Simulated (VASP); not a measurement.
Set up this calculation in VASP 6.6.1, as the native input.

| Quantity | Value |
| --- | --- |
| Task | single point |
| Functional | PBEsol |
| Potentials or basis | VASP PAW PBE potentials, release 64 (Ca_sv) |
| Cutoff | 500 eV |
| k mesh | 5 × 5 × 5 |
| Occupations | methfessel-paxton, width 0.15 eV |
| Spin | no spin polarisation |
| Dipole correction | no |
| Further INCAR settings | ALGO = Normal; EDIFF = 1e-06; NBANDS = 17 |

The structure of Ca lies in POSCAR:

```
Ca
1.0
    0.0000000000      3.8396400000      3.8396400000
    3.8396400000      0.0000000000      3.8396400000
    3.8396400000      3.8396400000      0.0000000000
Ca
2
Direct
    0.7500000000      0.7500000000      0.7500000000
    0.5000000000      0.5000000000      0.5000000000
```

This isn't the form of Ca at room conditions, which is fcc.

One way to write it, as run:

INCAR

```
SYSTEM = Ca
PREC     = Accurate       ! precision mode
ENCUT    = 500            ! plane-wave cutoff, eV
EDIFF    = 1E-6           ! SCF threshold, eV
ISMEAR   = 1              ! smearing method
SIGMA    = 0.15           ! smearing width, eV
LREAL    = .False.        ! projectors in reciprocal space
LASPH    = .True.         ! aspherical terms in the spheres
NELM     = 120            ! most SCF steps
ALGO     = Normal         ! electronic algorithm
ISIF     = 2              ! what is computed and relaxed
LWAVE    = .False.        ! write WAVECAR
LCHARG   = .True.         ! write CHGCAR
GGA      = PS             ! functional
LELF     = .True.         ! ELF
LVHAR    = .True.       
NBANDS   = 17             ! bands
GGA_COMPAT= .False.
```

KPOINTS

```
Automatic mesh
0
Gamma
  5 5 5
  0 0 0
```

Potentials or basis: VASP PAW PBE potentials, release 64 (Ca_sv).

The run is started by

```console
$ cat potpaw_PBE.64/Ca_sv/POTCAR > POTCAR
$ mpirun -np 1 vasp_std > vasp.out
```

It gave:

```
Pressure               : 1.5 GPa
Band gap on the k mesh : zero (bands 10 and 11 overlap by 1.08 eV)
```

Caveat: the PAW data sets were made with another functional, which shifts forces and pressure a little.

It took 12 s on 1 thread of Intel(R) Xeon(R) Platinum 8488C (Sapphire Rapids), on a shared host, peak memory 0.23 GiB.
